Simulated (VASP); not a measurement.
# CsCl (R-3m) in VASP: single point with PBEsol

Aim: the single point of CsCl with PBEsol.

All numbers are computed with VASP 6.6.1; they aren't measurements. Logs are shortened: lines on timing, memory, paths and dates and some standing lists are left out, and cuts for length are marked.

## 1. The cell of the first run

It takes space group R-3m (No. 166, trigonal). The conventional cell has a = 5.794 Å, b = 5.794 Å, c = 7.525 Å, α = 90.00°, β = 90.00°, γ = 120.00°. Within 4.7 Å of Cs (site symmetry -3m) lie 8 Cl at 3.57 to 3.76 Å and 6 Cs at 4.18 Å. Within 4.7 Å of Cl (site symmetry -3m) lie 8 Cs at 3.57 to 3.76 Å and 6 Cl at 4.18 Å.

## 2. Single point, PBEsol (strained)

File INCAR:

```
ALGO     = Normal         # electronic algorithm
EDIFF    = 1E-6           # SCF threshold, eV
ENCUT    = 520            # plane-wave cutoff, eV
GGA      = PS             # functional
ISIF     = 2              # what is computed and relaxed
ISMEAR   = 0              # smearing method
LASPH    = True           # aspherical terms in the spheres
LCHARG   = False          # write CHGCAR
LREAL    = False          # projectors in reciprocal space
LWAVE    = False          # write WAVECAR
NBANDS   = 15             # bands
NELM     = 100            # most SCF steps
PREC     = Accurate       # precision mode
SIGMA    = 0.02           # smearing width, eV
```

File KPOINTS:

```
k-points
0
Gamma
  6 6 6
```

File POSCAR:

```
CsCl
1.0
    4.1795675600     -0.0824600000     -0.0824600000
   -0.0824600000      4.1795675600      0.0824600000
   -0.0824600000      0.0824600000      4.1795675600
Cs Cl
1 1
Direct
    0.0000000000      0.0000000000      0.0000000000
    0.5000000000      0.5000000000      0.5000000000
```

Potentials or basis: VASP PAW PBE potentials, release 64 (Cs_sv, Cl).

Started as:

```bash
$ cat potpaw_PBE.64/Cs_sv/POTCAR potpaw_PBE.64/Cl/POTCAR > POTCAR
$ mpirun -np 1 vasp_std > vasp.out
```

OUTCAR:

```text
EDIFF = 1E-6
   ENCUT = 520
   GGA = PS
   ISIF = 2
   ISMEAR = 0
   LASPH = True
   LREAL = False
   NELM = 100
   PREC = Accurate

 ion  position               nearest neighbor table
   1  0.000  0.000  0.000-
   2  0.500  0.500  0.500-

  LATTYP: Found a trigonal (rhomboedric) cell.
 ALAT       =     4.1811941227
 COS(alpha) =     0.0398168763

  Lattice vectors:

 A1 = (  -0.0824600000,   4.1795675600,   0.0824600000)
 A2 = (  -4.1795675600,   0.0824600000,   0.0824600000)
 A3 = (  -0.0824600000,   0.0824600000,   4.1795675600)

Analysis of symmetry for initial positions (statically):
=====================================================================
 Subroutine PRICEL returns:
 Original cell was already a primitive cell.

 Routine SETGRP: Setting up the symmetry group for a
 trigonal (rhombohedral) supercell.

 Subroutine GETGRP returns: Found 12 space group operations
 (whereof 12 operations were pure point group operations)
 out of a pool of 12 trial point group operations.

The static configuration has the point symmetry D_3d.

Analysis of symmetry for dynamics (positions and initial velocities):
=====================================================================
 Subroutine PRICEL returns:
 Original cell was already a primitive cell.

 Routine SETGRP: Setting up the symmetry group for a
 trigonal (rhombohedral) supercell.

 Subroutine GETGRP returns: Found 12 space group operations
 (whereof 12 operations were pure point group operations)
 out of a pool of 12 trial point group operations.

The dynamic configuration has the point symmetry D_3d.

 Subroutine INISYM returns: Found 12 space group operations
 (whereof 12 operations are pure point group operations),
 and found     1 'primitive' translations

----------------------------------------------------------------------------------------

                                     Primitive cell

  volume of cell :      72.9278

  direct lattice vectors                    reciprocal lattice vectors
     4.179567560 -0.082460000 -0.082460000     0.239441999  0.004632628  0.004632628
    -0.082460000  4.179567560  0.082460000     0.004632628  0.239441999 -0.004632628
    -0.082460000  0.082460000  4.179567560     0.004632628 -0.004632628  0.239441999

  length of vectors
     4.181194123  4.181194123  4.181194123     0.239531613  0.239531613  0.239531613

  position of ions in fractional coordinates (direct lattice)
     0.000000000  0.000000000  0.000000000
     0.500000000  0.500000000  0.500000000

  ion indices of the primitive-cell ions
   primitive index   ion index
                 1           1
                 2           2

----------------------------------------------------------------------------------------

 KPOINTS: k-points

Automatic generation of k-mesh.
 Grid dimensions read from file:
 generate k-points for:    6    6    6

 Generating k-lattice:

  Cartesian coordinates                     Fractional coordinates (reciprocal lattice)
     0.039907000  0.000772105  0.000772105     0.166666667  0.000000000  0.000000000
     0.000772105  0.039907000 -0.000772105     0.000000000  0.166666667 -0.000000000
     0.000772105 -0.000772105  0.039907000     0.000000000 -0.000000000  0.166666667

  Length of vectors
     0.039921935  0.039921935  0.039921935

  Shift w.r.t. Gamma in fractional coordinates (k-lattice)
     0.000000000  0.000000000  0.000000000

 Subroutine IBZKPT returns following result:
 ===========================================

 Found     32 irreducible k-points:

 Following reciprocal coordinates:
            Coordinates               Weight
  0.000000  0.000000  0.000000      1.000000
  0.166667 -0.000000  0.000000      6.000000
  0.333333 -0.000000 -0.000000      6.000000
  0.500000 -0.000000  0.000000      3.000000
  0.166667  0.166667  0.000000      6.000000
  0.333333  0.166667 -0.000000     12.000000
[... 16 lines left out ...]
  0.166667  0.500000  0.166667      6.000000
  0.333333  0.500000  0.166667     12.000000
 [... further k-points ...]
   k-points           NKPTS =     32   k-points in BZ     NKDIM =     32   number of bands    NBANDS=     15
   number of dos      NEDOS =    301   number of ions     NIONS =      2
   total plane-waves  NPLWV =  32768
   dimension x,y,z NGX =    32 NGY =   32 NGZ =   32
   dimension x,y,z NGXF=    64 NGYF=   64 NGZF=   64
   ions per type =               1   1
   NGX,Y,Z   is equivalent  to a cutoff of  12.72, 12.72, 12.72 a.u.
   NGXF,Y,Z  is equivalent  to a cutoff of  25.45, 25.45, 25.45 a.u.
 SYSTEM =  unknown system
   PREC   = accura    normal or accurate (medium, high low for compatibility)
   ISTART =      0    job   : 0-new  1-cont  2-samecut
   ICHARG =      2    charge: 1-file 2-atom 10-const
   ISPIN  =      1    spin polarized calculation?
   LNONCOLLINEAR =      F non collinear calculations
   LSORBIT =      F    spin-orbit coupling
   LASPH  =      T    aspherical Exc in radial PAW
   ENCUT  =  520.0 eV  38.22 Ry    6.18 a.u.   7.77  7.77  7.77*2*pi/ulx,y,z
   NELM   =    100;   NELMIN=  2; NELMDL= -5     # of ELM steps
   EDIFF  = 0.1E-05   stopping-criterion for ELM
   LREAL  =      F    real-space projection
   EDIFFG = 0.1E-04   stopping-criterion for IOM
   NSW    =      0    number of steps for IOM
   IBRION =     -1    ionic relax: 0-MD 1-quasi-New 2-CG
   NFREE  =      0    steps in history (QN), initial steepest desc. (CG)
   ISIF   =      2    stress and relaxation
   ISYM   =      2    0-nonsym 1-usesym 2-fastsym
   POTIM  = 0.5000    time-step for ionic-motion
   TEBEG  =    0.0;   TEEND  =   0.0 temperature during run
   PSTRESS=    0.0 pullay stress
   NELECT =      16.0000    total number of electrons
   NUPDOWN=      -1.0000    fix difference up-down
   EMIN   =  10.00;   EMAX   =-10.00  energy-range for DOS
   EFERMI =   0.00;   METHOD = LEGACY
   ISMEAR =     0;   SIGMA  =   0.02  broadening in eV -4-tet -1-fermi 0-gaus
   EFERMI_NEDOS =   21; number of points for ismear=-14 and -15
   IALGO  =     38    algorithm
   IMIX   =      4    mixing-type and parameters
     AMIX     =   0.40;   BMIX     =  1.00
     AMIX_MAG =   1.60;   BMIX_MAG =  1.00
  volume/ion in A,a.u.               =      36.46       246.07
  Fermi-wavevector in a.u.,A,eV,Ry     =   0.987379  1.865875 13.264545  0.974917
  Thomas-Fermi vector in A             =   2.118828
   LORBIT       =      0    0 simple, 1 ext, 2 COOP (PROOUT), +10 PAW based schemes
   GGA     = PS    functional components
   LHFCALC =     F    Hartree Fock is set to
   AEXX    =    0.0000 exact exchange contribution
   IVDW    =     0    specifies the selected vdW correction
   LEPSILON=     F    determine dielectric tensor
   LRPA    =     F    only Hartree local field effects (RPA)
 non-spin polarized calculation
 Gauss-broadening in eV      SIGMA  =   0.02
  energy-cutoff  :      520.00
  volume of cell :       72.93
 maximum number of plane-waves:      1978
   NGX = 15   NGY = 15   NGZ = 15

 number of electron      15.9999996 magnetization

 Free energy of the ion-electron system (eV)
  ---------------------------------------------------
  ext. energy  EPLUGINS =         0.00000000
  ---------------------------------------------------
  free energy    TOTEN  =        -6.82126609 eV

  energy without entropy =       -6.82126609  energy(sigma->0) =       -6.82126609

 E-fermi :  -0.4270     XC(G=0):  -8.2843

 val. band max:       -0.6094766044   @ k =   0.0000   0.0000   0.0000
 cond. band min:       4.2622002162   @ k =   0.0000   0.0000   0.0000
 fundamental gap:      4.8716768206
 Fermi energy:        -0.4269571586

 k-point     1 :       0.0000    0.0000    0.0000
  band No.  band energies     occupation
      1     -20.0305      2.00000
      2     -12.7173      2.00000
      3      -6.5448      2.00000
      4      -6.5448      2.00000
      5      -6.4985      2.00000
      6      -0.6276      2.00000
      7      -0.6095      2.00000
      8      -0.6095      2.00000
      9       4.2622      0.00000
     10       4.7030      0.00000
     11       4.7030      0.00000
     12       9.0743      0.00000
     13       9.0743      0.00000
     14       9.4919      0.00000
     15      12.4613      0.00000

 k-point     2 :       0.1667   -0.0000    0.0000
  band No.  band energies     occupation
      1     -20.0131      2.00000
      2     -12.7251      2.00000
      3      -6.6673      2.00000
      4      -6.5118      2.00000
      5      -6.4849      2.00000
      6      -0.9531      2.00000
      7      -0.6766      2.00000
      8      -0.6592      2.00000
      9       4.8705      0.00000
     10       4.8851      0.00000
     11       5.3197      0.00000
     12       8.9402      0.00000
     13       9.0115      0.00000
     14       9.4063      0.00000
     15      11.0074      0.00000

 k-point     3 :       0.3333   -0.0000   -0.0000
  band No.  band energies     occupation
      1     -19.9780      2.00000
      2     -12.7430      2.00000
      3      -6.9146      2.00000
      4      -6.4437      2.00000
      5      -6.4256      2.00000
      6      -1.5063      2.00000
      7      -0.8146      2.00000
      8      -0.7381      2.00000
      9       5.3585      0.00000
     10       6.0243      0.00000
     11       6.8438      0.00000
     12       8.6659      0.00000
     13       8.7969      0.00000
     14       9.3269      0.00000
     15       9.7560      0.00000

 k-point     4 :       0.5000   -0.0000    0.0000
  band No.  band energies     occupation
      1     -19.9601      2.00000
      2     -12.7531      2.00000
      3      -7.0270      2.00000
      4      -6.4084      2.00000
      5      -6.3943      2.00000
      6      -1.7446      2.00000
      7      -0.8854      2.00000
      8      -0.7793      2.00000
      9       5.7074      0.00000
     10       6.6471      0.00000
     11       7.8069      0.00000
     12       8.4991      0.00000
     13       8.5625      0.00000
     14       8.8503      0.00000
     15      10.0211      0.00000
[... 307 lines left out ...]
 k-point    22 :      -0.3333    0.3333    0.1667
  band No.  band energies     occupation
      1     -19.9175      2.00000
      2     -12.6608      2.00000
      3      -7.0080      2.00000
      4      -6.9502      2.00000
      5      -6.5612      2.00000
      6      -1.3031      2.00000
      7      -1.0844      2.00000
      8      -0.9103      2.00000
      9       6.0863      0.00000
     10       6.2484      0.00000
     11       7.5872      0.00000
     12       7.6563      0.00000
     13       8.0673      0.00000
     14       8.6257      0.00000
     15      11.6320      0.00000

 k-point    23 :       0.1667    0.5000    0.1667
  band No.  band energies     occupation
      1     -19.9303      2.00000
      2     -12.6966      2.00000
      3      -7.1169      2.00000
      4      -6.6541      2.00000
      5      -6.5684      2.00000
      6      -1.3998      2.00000
      7      -1.0170      2.00000
      8      -0.7560      2.00000
      9       6.3138      0.00000
     10       6.6283      0.00000
     11       6.7665      0.00000
     12       7.5109      0.00000
     13       8.4305      0.00000
     14       9.4480      0.00000
     15      10.7320      0.00000

 k-point    24 :       0.3333    0.5000    0.1667
  band No.  band energies     occupation
      1     -19.9006      2.00000
      2     -12.6430      2.00000
      3      -7.1737      2.00000
      4      -7.0074      2.00000
      5      -6.5488      2.00000
      6      -1.2241      2.00000
      7      -1.1728      2.00000
      8      -0.8212      2.00000
      9       6.0251      0.00000
     10       6.1030      0.00000
     11       7.3058      0.00000
     12       7.5378      0.00000
     13       8.6567      0.00000
     14       9.9854      0.00000
     15      11.6839      0.00000

 [... further k-points ...]

------------------------ aborting loop because EDIFF is reached ----------------------------------------

  FORCE on cell =-STRESS in cart. coord.  units (eV):
  Direction    XX          YY          ZZ          XY          YZ          ZX
  --------------------------------------------------------------------------------------
  -------------------------------------------------------------------------------------
  Total       -0.4932440     -0.4932440     -0.4932440      0.0547797     -0.0547797      0.0547797
  in kB      -10.8362529    -10.8362529    -10.8362529      1.2034753     -1.2034753      1.2034753
  external PRESSURE =     -10.8362529 kB  Pullay stress =       0.0000000 kB

 VOLUME and BASIS-vectors are now :
 -----------------------------------------------------------------------------
  energy-cutoff  :      520.00
  volume of cell :       72.93
      direct lattice vectors                 reciprocal lattice vectors
     4.179567560 -0.082460000 -0.082460000     0.239441999  0.004632628  0.004632628
    -0.082460000  4.179567560  0.082460000     0.004632628  0.239441999 -0.004632628
    -0.082460000  0.082460000  4.179567560     0.004632628 -0.004632628  0.239441999

 POSITION                                       TOTAL-FORCE (eV/Angst)
 -----------------------------------------------------------------------------------
      0.00000      0.00000      0.00000        -0.000000      0.000000      0.000000
      2.00732      2.08978      2.08978         0.000000     -0.000000      0.000000
 -----------------------------------------------------------------------------------
    total drift:                                0.000000      0.000000     -0.000000

  FREE ENERGIE OF THE ION-ELECTRON SYSTEM (eV)
  ---------------------------------------------------
  free  energy   TOTEN  =        -6.8212660946 eV

  energy  without entropy=       -6.8212660946  energy(sigma->0) =       -6.82126609
```

Wall time 11 s (1 thread of Intel Xeon Platinum 8559C (Emerald Rapids), shared host); peak memory 0.19 GiB.

What came out:

| Item | Value |
| --- | --- |
| Free energy | -6.8213 eV |
| Pressure | -1.1 GPa |
| Band gap on the k mesh | 4.87 eV, direct |

Stress tensor (GPa, compression positive):
```
-1.08  0.12  0.12
 0.12 -1.08 -0.12
 0.12 -0.12 -1.08
```

Caveat: the cell differs from its parent crystal (strained); the PAW data sets were made with another functional, which shifts forces and pressure a little; spin-orbit coupling is left out, which moves the levels of the heavy elements.
